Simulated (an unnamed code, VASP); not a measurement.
# Two plane-wave programs on NF3

```
CELL_PARAMETERS angstrom
14.00000 0.00000 0.00000
0.00000 14.50000 0.00000
0.00000 0.00000 15.00000
ATOMIC_POSITIONS crystal
F 0.57397 0.47018 0.48588
F 0.46143 0.57315 0.48514
F 0.42547 0.42765 0.47935
N 0.48529 0.48895 0.52484
```

Alike in both runs: functional PBE; dispersion D3(BJ); k mesh 1 × 1 × 1; occupations gaussian, width 0.005 eV; no spin polarisation.

The unnamed code relaxed the structure, and its values are those at the end. VASP's run is a single point on that final structure, the one shown.

|  | VASP | unnamed code |
| --- | --- | --- |
| version | VASP 6.6.1 | unnamed code |
| potentials or method | VASP PAW PBE potentials, release 64 (F, N) | scalar-relativistic, plane waves, PAW |
| plane-wave cutoff (eV) | 520 | 420 |
| valence electrons in the cell | 26 | 26 |

```tsv
	VASP	unnamed code	unnamed code less VASP
gap on the k mesh at the Fermi level (eV)	6.79	6.86	+0.068
rms of the force components (eV/Å)	0.229	0.003	-0.2256
```

One of these differences is far larger than is usual between the two programs; its cause wasn't traced.

Run times:

- unnamed code: 12 s of wall time on 4 threads of an Intel Xeon 6975P-C (Granite Rapids), started by `dft run input.yaml --threads 4 --pin off --max-ram 11264MiB --backend cpu --events-out ev --progress --plain --runs-dir out`.

Each time is that of a single run on a host shared with other jobs, which can slow it. The unnamed code's time covers its whole relaxation, of 6 steps. The unnamed code was a development build.
